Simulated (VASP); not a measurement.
Crystal: Rh.

```
CELL_PARAMETERS angstrom
0.00000 1.90299 1.90299
1.90299 0.00000 1.90299
1.90299 1.90299 0.00000
ATOMIC_POSITIONS crystal
Rh 0.00000 0.00000 0.00000
```

| Item | Value |
| --- | --- |
| Program | VASP 6.6.1 |
| Task | relaxation of cell and atoms |
| Functional | PBEsol |
| Potentials or basis | VASP PAW PBE potentials, release 64 (Rh_pv) |
| Cutoff | 500 eV |
| k mesh | 18 × 18 × 18 |
| Occupations | gaussian, width 0.1 eV |
| Spin | no spin polarisation |

At the start: pressure -5.8 GPa; volume 13.78 Å³/atom.

**Question.** Where does the relaxation end?

**Answer.** Over 4 steps the energy falls by 5.2 meV/atom and the volume is 13.50 Å³/atom (-2.0 %); space group Fm-3m (No. 225, to 0.1 Å) before and after.

Step by step:
| step | energy change (eV) | largest force (eV/Å) | pressure (GPa) | volume (Å³) |
| --- | --- | --- | --- | --- |
| 1 | 0.0000 | 0.0000 | -5.79 | 13.78 |
| 2 | 0.0307 | 0.0000 | 17.63 | 12.81 |
| 3 | -0.0052 | 0.0000 | -0.11 | 13.51 |
| 4 | -0.0052 | 0.0000 | 0.01 | 13.50 |

Final structure:
```cif
data_structure
_symmetry_space_group_name_H-M 'P 1'
_symmetry_Int_Tables_number 1
_cell_length_a 2.6727
_cell_length_b 2.6727
_cell_length_c 2.6727
_cell_angle_alpha 60.000
_cell_angle_beta 60.000
_cell_angle_gamma 60.000
_cell_volume 13.50
loop_
_atom_site_label
_atom_site_type_symbol
_atom_site_fract_x
_atom_site_fract_y
_atom_site_fract_z
_atom_site_occupancy
Rh1 Rh 0.00000 0.00000 0.00000 1
```

Caveat: the PAW data sets were made with another functional, which shifts forces and pressure a little.

Timing: the PBEsol cell relaxation behind this took 50 s of wall time on one MPI rank of Intel Xeon 8481C. The command was `mpirun -np 1 vasp_std > vasp.out`. The host was shared with other jobs, which can slow a run.
